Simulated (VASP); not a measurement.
# Ca3Zn8P8 (a cell with a defect) in VASP: further runs

Ca3Zn8P8 (a cell with a defect) is run at these levels: PBE; tasks: single point.

All numbers are computed with VASP 6.6.1; they aren't measurements. Logs are shortened: lines on timing, memory, paths and dates and some standing lists are left out, and cuts for length are marked.

**1. The cell of the first run**

The cell holds a defect, 19 atoms: a = 8.139 Å, b = 8.139 Å, c = 6.890 Å, α = 90.00°, β = 90.00°, γ = 60.00°.

**2. Single point, PBE**

File INCAR:

```
ALGO = Fast
EDIFF = 1E-6
ENCUT = 520
GGA = PE
ISIF = 2
ISMEAR = -1
LASPH = T
LCHARG = F
LREAL = Auto
LWAVE = F
NBANDS = 98
NELM = 100
PREC = Accurate
SIGMA = 0.1
```

File KPOINTS:

```
k-points
0
Gamma
  2 2 2
```

File POSCAR:

```
Ca3Zn8P8
1.0
    4.0696161400      7.0487819200      0.0000000000
   -4.0696160000      7.0487818400      0.0000000000
    0.0000000000      0.0000000000      6.8895240000
Zn P Ca
8 8 3
Direct
    0.1550519511      0.1663572000      0.6239836018
    0.3428006936      0.3335116226      0.3661055539
    0.1521861893      0.6802741026      0.6286447366
    0.3438499472      0.8237367592      0.3571476056
    0.6562849913      0.1767891598      0.6347345622
    0.8468883440      0.3329103958      0.3722074268
    0.6552334841      0.6680538809      0.6437013646
    0.8440286983      0.8218659483      0.3768797380
    0.1786961757      0.1630694003      0.2511182195
    0.3085208025      0.3480336320      0.7165865160
    0.1712941962      0.6625471852      0.2604622613
    0.3229178087      0.8411446010      0.7241469803
    0.6905647261      0.1570038439      0.2842473587
    0.8277876147      0.3343069315      0.7403867089
    0.6761687774      0.6645099612      0.2766986515
    0.8203698116      0.8422488082      0.7497716823
    0.0132772063     -0.0072370138      0.0007957008
   -0.0141736805      0.5064715101      0.0000627039
    0.4995066726      0.0738790630      0.0004380564
```

Potentials or basis: VASP PAW PBE potentials, release 64 (Zn, P, Ca_sv).

The run is started by

```
> cat potpaw_PBE.64/Zn/POTCAR potpaw_PBE.64/P/POTCAR potpaw_PBE.64/Ca_sv/POTCAR > POTCAR
> mpirun -np 1 vasp_std > vasp.out
```

OUTCAR:

```text
EDIFF = 1E-6
   ENCUT = 520
   GGA = PE
   ISIF = 2
   ISMEAR = -1
   LASPH = T
   LREAL = Auto
   NELM = 100
   PREC = Accurate

 ion  position               nearest neighbor table
   1  0.155  0.166  0.624-  12 2.39  14 2.44  10 2.45   9 2.58   6 2.78   4 3.04
   2  0.343  0.334  0.366-  10 2.43  11 2.43   9 2.49  13 2.52   5 2.88   3 3.04
   3  0.152  0.680  0.629-  10 2.42  12 2.43  16 2.48  11 2.54   8 2.78   4 3.02   2 3.04
   4  0.344  0.824  0.357-  15 2.41  11 2.45   9 2.50  12 2.53   7 2.95   3 3.02   1 3.04
   5  0.656  0.177  0.635-  13 2.43  14 2.43  16 2.49  10 2.52   2 2.88   6 3.04
   6  0.847  0.333  0.372-  13 2.42  15 2.43   9 2.48  14 2.54   1 2.78   7 3.02   5 3.04
   7  0.655  0.668  0.644-  12 2.41  14 2.45  16 2.50  15 2.53   4 2.95   6 3.02   8 3.04
   8  0.844  0.822  0.377-  15 2.39  11 2.44  13 2.45  16 2.58   3 2.78   7 3.04
   9  0.179  0.163  0.251-   6 2.48   2 2.49   4 2.50   1 2.58  19 2.90  17 2.93  18 2.98
  10  0.309  0.348  0.717-   3 2.42   2 2.43   1 2.45   5 2.52  19 2.78  18 3.00
  11  0.171  0.663  0.260-   2 2.43   8 2.44   4 2.45   3 2.54  17 2.94  18 3.00
  12  0.323  0.841  0.724-   1 2.39   7 2.41   3 2.43   4 2.53  17 2.90
  13  0.691  0.157  0.284-   6 2.42   5 2.43   8 2.45   2 2.52  19 2.78  17 3.00
  14  0.828  0.334  0.740-   5 2.43   1 2.44   7 2.45   6 2.54  18 2.94  17 3.00
  15  0.676  0.665  0.277-   8 2.39   4 2.41   6 2.43   7 2.53  18 2.90
  16  0.820  0.842  0.750-   3 2.48   5 2.49   7 2.50   8 2.58  19 2.90  18 2.93  17 2.98
  17  0.013  0.993  0.001-  12 2.90   9 2.93  11 2.94  16 2.98  13 3.00  14 3.00
  18  0.986  0.506  0.000-  15 2.90  16 2.93  14 2.94   9 2.98  10 3.00  11 3.00
  19  0.500  0.074  0.000-  10 2.78  13 2.78   9 2.90  16 2.90

  LATTYP: Found a hexagonal cell.
 ALAT       =     8.1392321392
 C/A-ratio  =     0.8464587178

  Lattice vectors:

 A1 = (   4.0696160000,  -7.0487818400,   0.0000000000)
 A2 = (   4.0696161400,   7.0487819200,   0.0000000000)
 A3 = (   0.0000000000,   0.0000000000,   6.8895240000)

Analysis of symmetry for initial positions (statically):
=====================================================================
 Subroutine PRICEL returns:
 Original cell was already a primitive cell.

 Routine SETGRP: Setting up the symmetry group for a
 hexagonal supercell.

 Subroutine GETGRP returns: Found  1 space group operations
 (whereof  1 operations were pure point group operations)
 out of a pool of 24 trial point group operations.

The static configuration has the point symmetry C_1 .

Analysis of symmetry for dynamics (positions and initial velocities):
=====================================================================
 Subroutine PRICEL returns:
 Original cell was already a primitive cell.

 Routine SETGRP: Setting up the symmetry group for a
 hexagonal supercell.

[... 134 lines left out ...]
   EMIN   =  10.00;   EMAX   =-10.00  energy-range for DOS
   EFERMI =   0.00;   METHOD = LEGACY
   ISMEAR =    -1;   SIGMA  =   0.10  broadening in eV -4-tet -1-fermi 0-gaus
   EFERMI_NEDOS =   21; number of points for ismear=-14 and -15
   IALGO  =     68    algorithm
   IMIX   =      4    mixing-type and parameters
     AMIX     =   0.40;   BMIX     =  1.00
     AMIX_MAG =   1.60;   BMIX_MAG =  1.00
  volume/ion in A,a.u.               =      20.80       140.39
  Fermi-wavevector in a.u.,A,eV,Ry     =   1.225976  2.316759 20.449788  1.503017
  Thomas-Fermi vector in A             =   2.360994
   LORBIT       =      0    0 simple, 1 ext, 2 COOP (PROOUT), +10 PAW based schemes
   GGA     = PE    functional components
   LHFCALC =     F    Hartree Fock is set to
   AEXX    =    0.0000 exact exchange contribution
   IVDW    =     0    specifies the selected vdW correction
   LEPSILON=     F    determine dielectric tensor
   LRPA    =     F    only Hartree local field effects (RPA)
 non-spin polarized calculation
 RMM-DIIS sequential band-by-band and
  energy-cutoff  :      520.00
  volume of cell :      395.26
 maximum number of plane-waves:     10682
 NGX is ok and might be reduce to    64
   NGX = 31   NGY = 31   NGZ = 25

 number of electron     166.0000010 magnetization

 Free energy of the ion-electron system (eV)
  ---------------------------------------------------
  ext. energy  EPLUGINS =         0.00000000
  ---------------------------------------------------
  free energy    TOTEN  =       -66.97922133 eV

  energy without entropy =      -66.75983680  energy(sigma->0) =      -66.86952906

 E-fermi :   2.8475     XC(G=0):  -9.6077

 val. band max:        2.8331074060   @ k =  -0.0000   0.5000   0.0000
 cond. band min:       2.8538544737   @ k =   0.5000   0.0000   0.0000
 fundamental gap:      0.0207470677
 Fermi energy:         2.8475382523

 k-point     1 :       0.0000    0.0000    0.0000
  band No.  band energies     occupation
      1     -37.5244      2.00000
      2     -37.4280      2.00000
      3     -37.4250      2.00000
      4     -18.5955      2.00000
      5     -18.5913      2.00000
      6     -18.5729      2.00000
[... 773 lines left out ...]
     94       6.5717      0.00000
     95       6.7083      0.00000
 [bands above 95 left out]

------------------------ aborting loop because EDIFF is reached ----------------------------------------

  FORCE on cell =-STRESS in cart. coord.  units (eV):
  Direction    XX          YY          ZZ          XY          YZ          ZX
  --------------------------------------------------------------------------------------
  -------------------------------------------------------------------------------------
  Total       -4.9596602     -5.1926965      2.2769110      0.2034599      0.5924953      1.0227961
  in kB      -20.1036901    -21.0482888      9.2293245      0.8247127      2.4016447      4.1458436
  external PRESSURE =     -10.6408848 kB  Pullay stress =       0.0000000 kB

 VOLUME and BASIS-vectors are now :
 -----------------------------------------------------------------------------
  energy-cutoff  :      520.00
  volume of cell :      395.26
      direct lattice vectors                 reciprocal lattice vectors
     4.069616140  7.048781920  0.000000000     0.122861712  0.070934241  0.000000000
    -4.069616000  7.048781840  0.000000000    -0.122861713  0.070934243  0.000000000
     0.000000000  0.000000000  6.889524000     0.000000000  0.000000000  0.145147909

 POSITION                                       TOTAL-FORCE (eV/Angst)
 -----------------------------------------------------------------------------------
     -0.04601      2.26554      4.29895        -0.004340      0.130499     -0.016537
      0.03780      4.76718      2.52229        -0.030000      0.063058     -0.066561
     -2.14912      5.86783      4.33106         0.064205      0.040413      0.034022
     -1.95296      8.23006      2.46058        -0.044994      0.022571      0.017692
      1.95136      5.87216      4.37302        -0.039210      0.057457      0.066652
      2.09169      8.31614      2.56433        -0.068159     -0.035229     -0.033568
[... 11 lines left out ...]
      1.95079     10.51888      0.00043         0.035711      0.082916     -0.001530
      1.73214      4.04167      0.00302         0.501855     -0.867881     -0.001135
 -----------------------------------------------------------------------------------
    total drift:                               -0.002393      0.004129      0.003376

  FREE ENERGIE OF THE ION-ELECTRON SYSTEM (eV)
  ---------------------------------------------------
  free  energy   TOTEN  =       -66.9792213273 eV

  energy  without entropy=      -66.7598367991  energy(sigma->0) =      -66.86952906
```

stdout:

```text
POSCAR found type information on POSCAR ZnP Ca
 POSCAR found :  3 types and      19 ions
 scaLAPACK will be used
 LDA part: xc-table for (Slater+PW92), standard interpolation
 POSCAR, INCAR and KPOINTS ok, starting setup
 FFT: planning ... GRIDC
 FFT: planning ... GRID_SOFT
 FFT: planning ... GRID
 WAVECAR not read
 entering main loop
WARNING in EDDRMM: call to ZHEGV failed, returncode =   8  4     54
```

Wall time 20 min (1 thread of Intel Xeon Platinum 8559C (Emerald Rapids), shared host); peak memory 0.6 GiB.

Results:

```yaml
Free_energy: -66.9792 eV
Pressure: -1.1 GPa
Largest_force: 1.003 eV/Å
Band_gap_on_the_k_mesh: zero (bands 83 and 84 overlap by 0.78 eV)
```

Forces in eV/Å, atoms in the order of the input:
```
Zn  -0.004  0.130 -0.017
Zn  -0.030  0.063 -0.067
Zn   0.064  0.040  0.034
Zn  -0.045  0.023  0.018
Zn  -0.039  0.057  0.067
Zn  -0.068 -0.035 -0.034
Zn   0.004  0.051 -0.018
Zn  -0.110  0.069  0.016
P   -0.070 -0.021  0.029
P    0.148  0.122  0.141
P   -0.110  0.040  0.064
P   -0.002  0.093  0.072
P   -0.180 -0.069 -0.139
P    0.020  0.116 -0.064
P   -0.079  0.047 -0.072
P    0.053  0.048 -0.029
Ca  -0.089  0.010  0.001
Ca   0.036  0.083 -0.002
Ca   0.502 -0.868 -0.001
```

Stress tensor (GPa, compression positive):
```
-2.01  0.08  0.41
 0.08 -2.10  0.24
 0.41  0.24  0.92
```

Caveat: the k points lie up to 0.46 Å⁻¹ apart, too coarse for converged energies and pressures of a metal.

(Continued in part 2 of 3.)
